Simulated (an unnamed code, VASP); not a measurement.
## Two plane-wave programs on Si12BH5Cl2

INCAR

```
ALGO = Normal ; DIPOL = 0.5 0.5 0.469
EDIFF = 1E-6 ; ENCUT = 420
GGA = PE ; GGA_COMPAT = F
IDIPOL = 3 ; ISIF = 2
ISMEAR = 0 ; IVDW = 12
LASPH = T ; LCHARG = T
LDIPOL = T ; LELF = T
LREAL = Auto ; LVACPOTAV = T
LVHAR = T ; LWAVE = F
NBANDS = 96 ; NELM = 120
NELMDL = -8 ; PREC = Accurate
SIGMA = 0.05
```

File KPOINTS:

```
k-points
0
Gamma
  2 2 1
```

File POSCAR:

```
Si12BH5Cl2
1.0
    7.6671877233      0.0000000000      0.0000000000
    0.0000000000      7.6671877233      0.0000000000
    0.0000000000      0.0000000000     31.0057005398
Si H Cl B
24 10 4 2
Direct
    0.4065111020      0.2500000000      0.3201669315
    0.4065111020      0.7500000000      0.3201669315
    0.0934888980      0.2500000000      0.3201669315
    0.0934888980      0.7500000000      0.3201669315
    0.5000000000      0.5000000000      0.3638808320
    0.5000000000      0.0000000000      0.3638808320
    0.0000000000      0.5000000000      0.3638808320
    0.0000000000      0.0000000000      0.3638808320
    0.7500000000      0.5000000000      0.4075947325
    0.7500000000      0.0000000000      0.4075947325
    0.2500000000      0.5000000000      0.4075947325
    0.2500000000      0.0000000000      0.4075947325
    0.7505463810      0.7500238020      0.4489418754
    0.7496783711      0.2499600277      0.4492812048
    0.2501269627      0.7500421335      0.4532149797
    0.2500711361      0.2499644961      0.4534727846
   -0.0084040877      0.7503542988      0.4951447839
   -0.0086258138      0.2501695987      0.4954583432
    0.5091275801      0.7500196472      0.4949263027
    0.5083927614      0.2495029471      0.4956911237
    0.9076724331     -0.0001859253      0.5341241958
    0.9071210318      0.5007918065      0.5339106459
    0.5932872200     -0.0013202598      0.5340845883
    0.5930352527      0.5007409841      0.5338670789
    0.9754986227     -0.0014272038      0.5796045843
    0.9730549439      0.5030470266      0.5794245221
    0.5263209629     -0.0056409728      0.5795117103
    0.5269335643      0.5045292492      0.5794884580
    0.1685165122      0.2138230421      0.6482494703
    0.2780027286      0.4409211243      0.6353438640
    0.0217125255      0.4350736820      0.6532468050
    0.2178322697      0.3825338609      0.6981954533
    0.2372183857      0.2683938717      0.5859462095
    0.4284033107      0.2195900114      0.6323215224
    0.5011937580      0.2500248021      0.2578629340
    0.5010240132      0.7499998321      0.2578503736
   -0.0010605733      0.2499868747      0.2578499113
   -0.0011725332      0.7499533655      0.2578666092
    0.1613727729      0.3761122600      0.6622866650
    0.2895650165      0.2774374562      0.6222679874
```

Input for the unnamed code:

```yaml
crystal:
  lattice:
    - [7.6671877233, 0.0, 0.0]
    - [0.0, 7.6671877233, 0.0]
    - [0.0, 0.0, 31.0057005398]
  atoms:
    - { symbol: Si, position: [0.406511102, 0.25, 0.3201669315] }
    - { symbol: Si, position: [0.406511102, 0.75, 0.3201669315] }
    - { symbol: Si, position: [0.093488898, 0.25, 0.3201669315] }
    - { symbol: Si, position: [0.093488898, 0.75, 0.3201669315] }
    - { symbol: Si, position: [0.5, 0.5, 0.363880832] }
    - { symbol: Si, position: [0.5, 0.0, 0.363880832] }
    - { symbol: Si, position: [0.0, 0.5, 0.363880832] }
    - { symbol: Si, position: [0.0, 0.0, 0.363880832] }
    - { symbol: Si, position: [0.75, 0.5, 0.4075947325] }
    - { symbol: Si, position: [0.75, 0.0, 0.4075947325] }
    - { symbol: Si, position: [0.25, 0.5, 0.4075947325] }
    - { symbol: Si, position: [0.25, 0.0, 0.4075947325] }
    - { symbol: Si, position: [0.750546381, 0.750023802, 0.4489418754] }
    - { symbol: Si, position: [0.7496783711, 0.2499600277, 0.4492812048] }
    - { symbol: Si, position: [0.2501269627, 0.7500421335, 0.4532149797] }
    - { symbol: Si, position: [0.2500711361, 0.2499644961, 0.4534727846] }
    - { symbol: Si, position: [-0.0084040877, 0.7503542988, 0.4951447839] }
    - { symbol: Si, position: [-0.0086258138, 0.2501695987, 0.4954583432] }
    - { symbol: Si, position: [0.5091275801, 0.7500196472, 0.4949263027] }
    - { symbol: Si, position: [0.5083927614, 0.2495029471, 0.4956911237] }
    - { symbol: Si, position: [0.9076724331, -0.0001859253, 0.5341241958] }
    - { symbol: Si, position: [0.9071210318, 0.5007918065, 0.5339106459] }
    - { symbol: Si, position: [0.59328722, -0.0013202598, 0.5340845883] }
    - { symbol: Si, position: [0.5930352527, 0.5007409841, 0.5338670789] }
    - { symbol: H, position: [0.9754986227, -0.0014272038, 0.5796045843] }
    - { symbol: H, position: [0.9730549439, 0.5030470266, 0.5794245221] }
    - { symbol: H, position: [0.5263209629, -0.0056409728, 0.5795117103] }
    - { symbol: H, position: [0.5269335643, 0.5045292492, 0.579488458] }
    - { symbol: Cl, position: [0.501193758, 0.2500248021, 0.257862934] }
    - { symbol: Cl, position: [0.5010240132, 0.7499998321, 0.2578503736] }
    - { symbol: Cl, position: [-0.0010605733, 0.2499868747, 0.2578499113] }
    - { symbol: Cl, position: [-0.0011725332, 0.7499533655, 0.2578666092] }
    - { symbol: B, position: [0.1613727729, 0.37611226, 0.662286665] }
    - { symbol: B, position: [0.2895650165, 0.2774374562, 0.6222679874] }
    - { symbol: H, position: [0.1685165122, 0.2138230421, 0.6482494703] }
    - { symbol: H, position: [0.2780027286, 0.4409211243, 0.635343864] }
    - { symbol: H, position: [0.0217125255, 0.435073682, 0.653246805] }
    - { symbol: H, position: [0.2178322697, 0.3825338609, 0.6981954533] }
    - { symbol: H, position: [0.2372183857, 0.2683938717, 0.5859462095] }
    - { symbol: H, position: [0.4284033107, 0.2195900114, 0.6323215224] }
basis:
  ecutwfc: 420
kpoints:
  mp_grid: { grid: [2, 2, 1] }
hamiltonian:
  xc: pbe
  dispersion: d3bj
scf:
  occupations: { method: gaussian, width: 0.05 }
output:
  forces: true
  eigenvalues: true
  write_density: true
  volumetric_format: npy
efield:
  axis: 3
  dipole_correction: true
  ramp_width: 0.04
```

Alike in both runs: task single point; functional PBE; dispersion D3(BJ); k mesh 2 × 2 × 1; occupations gaussian, width 0.05 eV; no spin polarisation.

|  | VASP | unnamed code |
| --- | --- | --- |
| version | VASP 6.6.1 | unnamed code |
| potentials or method | VASP PAW PBE potentials, release 64 (Si, H, Cl, B) | scalar-relativistic, plane waves, PAW |
| plane-wave cutoff (eV) | 420 | 420 |
| valence electrons in the cell | 140 | 140 |

The unnamed code gave:

| Quantity | Value |
| --- | --- |
| gap on the k mesh at the Fermi level (eV) | 0.78 |
| least direct gap on the mesh (eV) | 0.90 |
| rms of the force components (eV/Å) | 0.387 |

**Question.** Which values does VASP return?

**Answer.** gap on the k mesh at the Fermi level (eV): 0.78; least direct gap on the mesh (eV): 0.91; rms of the force components (eV/Å): 0.384.

Cost of the runs:

|  | unnamed code | VASP |
| --- | --- | --- |
| wall time | 11 s | not given |
| run on | 4 threads | 1 core |
| processor | AMD EPYC 9R14 (Zen 4) | Intel Xeon Platinum 8375C (Ice Lake) |
| launch command | `dft run input.yaml --threads 4 --pin off --max-ram 10240MiB --backend cpu --events-out ev --progress --plain --runs-dir out` | `mpirun -np 1 vasp_std > vasp.out` |

Each time is that of a single run on a shared host, so it is rough. A run may also have computed things that aren't shown. The unnamed code was a development build.
